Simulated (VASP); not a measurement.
# SnSe2 in VASP: further runs, part 2 of 2

VASP 6.6.1. The steps go on from the part before.

## 3. Single point, PBE+D3(BJ)

INCAR

```
SYSTEM = SnSe2
PREC     = Accurate       ! precision mode
ENCUT    = 400            ! plane-wave cutoff, eV
EDIFF    = 1E-6           ! SCF threshold, eV
ISMEAR   = 0              ! smearing method
SIGMA    = 0.1            ! smearing width, eV
LREAL    = .False.        ! projectors in reciprocal space
LASPH    = .True.         ! aspherical terms in the spheres
NELM     = 120            ! most SCF steps
ALGO     = Normal         ! electronic algorithm
ISIF     = 2              ! what is computed and relaxed
LWAVE    = .False.        ! write WAVECAR
LCHARG   = .True.         ! write CHGCAR
LDIPOL   = .True.       
IDIPOL   = 3            
DIPOL    = 0.5 0.5 0.500
GGA      = PE             ! functional
IVDW     = 12             ! dispersion correction
LELF     = .True.         ! ELF
LVHAR    = .True.       
LVACPOTAV= .True.       
NBANDS   = 20             ! bands
GGA_COMPAT= .False.      
NELMDL   = -8
```

KPOINTS

```
Automatic mesh
0
Gamma
  12 12 1
  0 0 0
```

POSCAR

```
SnSe2
1.0
    3.7496683238      0.0000000000      0.0000000000
   -1.8748341619      3.2473080242      0.0000000000
    0.0000000000      0.0000000000     32.0000000000
Sn Se
1 2
Direct
    0.0000000000      0.0000000000      0.5000000000
    0.3333333333      0.6666666667      0.5540790623
    0.3333333333      0.6666666667      0.4459209377
```

Potentials or basis: VASP PAW PBE potentials, release 64 (Sn_d, Se).

Run with:

```console
cat potpaw_PBE.64/Sn_d/POTCAR potpaw_PBE.64/Se/POTCAR > POTCAR
mpirun -np 1 vasp_std > vasp.out
```

OUTCAR:

```text
SYSTEM = SnSe2
   PREC = Accurate
   ENCUT = 400
   EDIFF = 1E-6
   ISMEAR = 0
   LREAL = .False.
   LASPH = .True.
   NELM = 120
   ISIF = 2
   GGA = PE
   IVDW = 12
   NELMDL = -8
 IVDW          = 12

 ion  position               nearest neighbor table
   1  0.000  0.000  0.500-   2 2.77   3 2.77   2 2.77   3 2.77   2 2.77   3 2.77
   2  0.333  0.667  0.554-   1 2.77   1 2.77   1 2.77
   3  0.333  0.667  0.446-   1 2.77   1 2.77   1 2.77

  LATTYP: Found a hexagonal cell.
 ALAT       =     3.7496683238
 C/A-ratio  =     8.5340881477

  Lattice vectors:

 A1 = (   3.7496683238,   0.0000000000,   0.0000000000)
 A2 = (  -1.8748341619,   3.2473080242,   0.0000000000)
 A3 = (   0.0000000000,   0.0000000000,  32.0000000000)

Analysis of symmetry for initial positions (statically):
=====================================================================
 Subroutine PRICEL returns:
 Original cell was already a primitive cell.

 Routine SETGRP: Setting up the symmetry group for a
 hexagonal supercell.

 Subroutine GETGRP returns: Found 12 space group operations
 (whereof 12 operations were pure point group operations)
 out of a pool of 24 trial point group operations.

The static configuration has the point symmetry D_3h.

Analysis of symmetry for dynamics (positions and initial velocities):
=====================================================================
 Subroutine PRICEL returns:
 Original cell was already a primitive cell.

 Routine SETGRP: Setting up the symmetry group for a
 hexagonal supercell.

 Subroutine GETGRP returns: Found 12 space group operations
 (whereof 12 operations were pure point group operations)
 out of a pool of 24 trial point group operations.

The dynamic configuration has the point symmetry D_3h.

 Subroutine INISYM returns: Found 12 space group operations
 (whereof 12 operations are pure point group operations),
 and found     1 'primitive' translations

----------------------------------------------------------------------------------------

                                     Primitive cell

  volume of cell :     389.6425

  direct lattice vectors                    reciprocal lattice vectors
     3.749668324  0.000000000  0.000000000     0.266690255  0.153973690  0.000000000
    -1.874834162  3.247308024  0.000000000     0.000000000  0.307947381  0.000000000
     0.000000000  0.000000000 32.000000000     0.000000000  0.000000000  0.031250000

  length of vectors
     3.749668324  3.749668324 32.000000000     0.307947381  0.307947381  0.031250000

  position of ions in fractional coordinates (direct lattice)
     0.000000000  0.000000000  0.500000000
     0.333333333  0.666666667  0.554079062
     0.333333333  0.666666667  0.445920938

  ion indices of the primitive-cell ions
   primitive index   ion index
                 1           1
                 2           2
                 3           3

----------------------------------------------------------------------------------------

 KPOINTS: Automatic mesh

Automatic generation of k-mesh.
 Grid dimensions read from file:
 generate k-points for:   12   12    1

 Generating k-lattice:

  Cartesian coordinates                     Fractional coordinates (reciprocal lattice)
     0.022224188  0.012831141  0.000000000     0.083333333  0.000000000  0.000000000
     0.000000000  0.025662282  0.000000000     0.000000000  0.083333333  0.000000000
     0.000000000  0.000000000  0.031250000     0.000000000  0.000000000  1.000000000

  Length of vectors
     0.025662282  0.025662282  0.031250000

  Shift w.r.t. Gamma in fractional coordinates (k-lattice)
     0.000000000  0.000000000  0.000000000

 Subroutine IBZKPT returns following result:
 ===========================================

 Found     19 irreducible k-points:

 Following reciprocal coordinates:
            Coordinates               Weight
  0.000000  0.000000  0.000000      1.000000
  0.083333  0.000000  0.000000      6.000000
  0.166667  0.000000  0.000000      6.000000
  0.250000  0.000000  0.000000      6.000000
  0.333333  0.000000  0.000000      6.000000
  0.416667  0.000000  0.000000      6.000000
[... 11 lines left out ...]
  0.333333  0.250000  0.000000     12.000000
  0.333333  0.333333  0.000000      2.000000
   k-points           NKPTS =     19   k-points in BZ     NKDIM =     19   number of bands    NBANDS=     20
   number of dos      NEDOS =    301   number of ions     NIONS =      3
   total plane-waves  NPLWV = 120960
   dimension x,y,z NGX =    24 NGY =   24 NGZ =  210
   dimension x,y,z NGXF=    48 NGYF=   48 NGZF=  420
   ions per type =               1   2
   NGX,Y,Z   is equivalent  to a cutoff of  10.64, 10.64, 10.91 a.u.
   NGXF,Y,Z  is equivalent  to a cutoff of  21.28, 21.28, 21.82 a.u.
 SYSTEM =  SnSe2
   PREC   = accura    normal or accurate (medium, high low for compatibility)
   ISTART =      0    job   : 0-new  1-cont  2-samecut
   ICHARG =      2    charge: 1-file 2-atom 10-const
   ISPIN  =      1    spin polarized calculation?
   LNONCOLLINEAR =      F non collinear calculations
   LSORBIT =      F    spin-orbit coupling
   LASPH  =      T    aspherical Exc in radial PAW
   ENCUT  =  400.0 eV  29.40 Ry    5.42 a.u.   6.11  6.11 52.18*2*pi/ulx,y,z
   NELM   =    120;   NELMIN=  2; NELMDL= -8     # of ELM steps
   EDIFF  = 0.1E-05   stopping-criterion for ELM
   LREAL  =      F    real-space projection
   EDIFFG = 0.1E-04   stopping-criterion for IOM
   NSW    =      0    number of steps for IOM
   IBRION =     -1    ionic relax: 0-MD 1-quasi-New 2-CG
   NFREE  =      0    steps in history (QN), initial steepest desc. (CG)
   ISIF   =      2    stress and relaxation
   ISYM   =      2    0-nonsym 1-usesym 2-fastsym
   POTIM  = 0.5000    time-step for ionic-motion
   TEBEG  =    0.0;   TEEND  =   0.0 temperature during run
   PSTRESS=    0.0 pullay stress
   NELECT =      26.0000    total number of electrons
   NUPDOWN=      -1.0000    fix difference up-down
   EMIN   =  10.00;   EMAX   =-10.00  energy-range for DOS
   EFERMI =   0.00;   METHOD = LEGACY
   ISMEAR =     0;   SIGMA  =   0.10  broadening in eV -4-tet -1-fermi 0-gaus
   EFERMI_NEDOS =   21; number of points for ismear=-14 and -15
   IALGO  =     38    algorithm
   IMIX   =      4    mixing-type and parameters
     AMIX     =   0.40;   BMIX     =  1.00
     AMIX_MAG =   1.60;   BMIX_MAG =  1.00
  volume/ion in A,a.u.               =     129.88       876.48
  Fermi-wavevector in a.u.,A,eV,Ry     =   0.664014  1.254804  5.999006  0.440914
  Thomas-Fermi vector in A             =   1.737571
   LORBIT       =      0    0 simple, 1 ext, 2 COOP (PROOUT), +10 PAW based schemes
   GGA     = PE    functional components
   LHFCALC =     F    Hartree Fock is set to
   AEXX    =    0.0000 exact exchange contribution
   IVDW    =    12    specifies the selected vdW correction
   LEPSILON=     F    determine dielectric tensor
   LRPA    =     F    only Hartree local field effects (RPA)
 non-spin polarized calculation
 Gauss-broadening in eV      SIGMA  =   0.10
  energy-cutoff  :      400.00
  volume of cell :      389.64
 maximum number of plane-waves:      7124
   NGX = 13   NGY = 13   NGZ =105

 dipolmoment           0.000000      0.000000      0.000000 electrons x Angstroem

 number of electron      26.0000021 magnetization

 dipolmoment           0.000000      0.000000     -0.000000 electrons x Angstroem

 Free energy of the ion-electron system (eV)
  ---------------------------------------------------
  ext. energy  EPLUGINS =         0.00000000
  ---------------------------------------------------
  free energy    TOTEN  =       -11.06648546 eV

  energy without entropy =      -11.06253846  energy(sigma->0) =      -11.06451196

 E-fermi :  -3.5263     XC(G=0):  -2.2638

 val. band max:       -3.5266086247   @ k =   0.0000   0.0000   0.0000
 cond. band min:      -3.3893433240   @ k =   0.4167   0.0000   0.0000
 fundamental gap:      0.1372653007
 Fermi energy:        -3.5262721784

 k-point     1 :       0.0000    0.0000    0.0000
  band No.  band energies     occupation
      1     -25.3484      2.00000
      2     -25.3484      2.00000
      3     -25.2627      2.00000
      4     -25.2576      2.00000
      5     -25.2576      2.00000
      6     -17.4640      2.00000
[... 426 lines left out ...]
     19       4.5997      0.00000
     20       4.8206      0.00000

------------------------ aborting loop because EDIFF is reached ----------------------------------------

 vacuum level on the upper side and lower side of the slab       (xc-potential included)        -0.147        -0.147

 Edisp (eV)   -0.76258

 E8    (eV) :    -0.3543

  FORCE on cell =-STRESS in cart. coord.  units (eV):
  Direction    XX          YY          ZZ          XY          YZ          ZX
  --------------------------------------------------------------------------------------
  -------------------------------------------------------------------------------------
  Total       0.04391     0.04391    -0.23136     0.00000    -0.00000    -0.00000
  in kB       0.18057     0.18057    -0.95132     0.00000    -0.00000    -0.00000
  external pressure =       -0.20 kB  Pullay stress =        0.00 kB

 VOLUME and BASIS-vectors are now :
 -----------------------------------------------------------------------------
  energy-cutoff  :      400.00
  volume of cell :      389.64
      direct lattice vectors                 reciprocal lattice vectors
     3.749668324  0.000000000  0.000000000     0.266690255  0.153973690  0.000000000
    -1.874834162  3.247308024  0.000000000     0.000000000  0.307947381  0.000000000
     0.000000000  0.000000000 32.000000000     0.000000000  0.000000000  0.031250000

 POSITION                                       TOTAL-FORCE (eV/Angst)
 -----------------------------------------------------------------------------------
      0.00000      0.00000     16.00000        -0.000000      0.000000      0.000000
     -0.00000      2.16487     17.73053         0.000000     -0.000000     -0.059299
     -0.00000      2.16487     14.26947         0.000000      0.000000      0.059299
 -----------------------------------------------------------------------------------
    total drift:                                0.000001     -0.000000     -0.000000

  FREE ENERGIE OF THE ION-ELECTRON SYSTEM (eV)
  ---------------------------------------------------
  free  energy   TOTEN  =       -11.8290656991 eV

  energy  without entropy=      -11.8251187048  energy(sigma->0) =      -11.82709220

 vacuum level on the upper side and lower side of the slab         2.024         2.024
```

Wall time 2.3 min (1 thread of Intel Xeon (Emerald Rapids), shared host); peak memory 0.39 GiB.

Results:

| Item | Value |
| --- | --- |
| Free energy | -11.8291 eV |
| Largest force | 0.059 eV/Å |
| Band gap on the k mesh | zero (bands 13 and 14 overlap by 0.03 eV) |
| Dispersion energy per atom | -0.254 eV |
| Work function of the upper face | 5.55 eV |
| Work function of the lower face | 5.55 eV |

Forces on the atoms (eV/Å):
```
Sn   0.000  0.000  0.000
Se   0.000  0.000 -0.059
Se   0.000  0.000  0.059
```

Caveat: spin-orbit coupling is left out, which moves the levels of the heavy elements.

The gap in the log of VASP goes by the Fermi energy; the results here count the filled bands.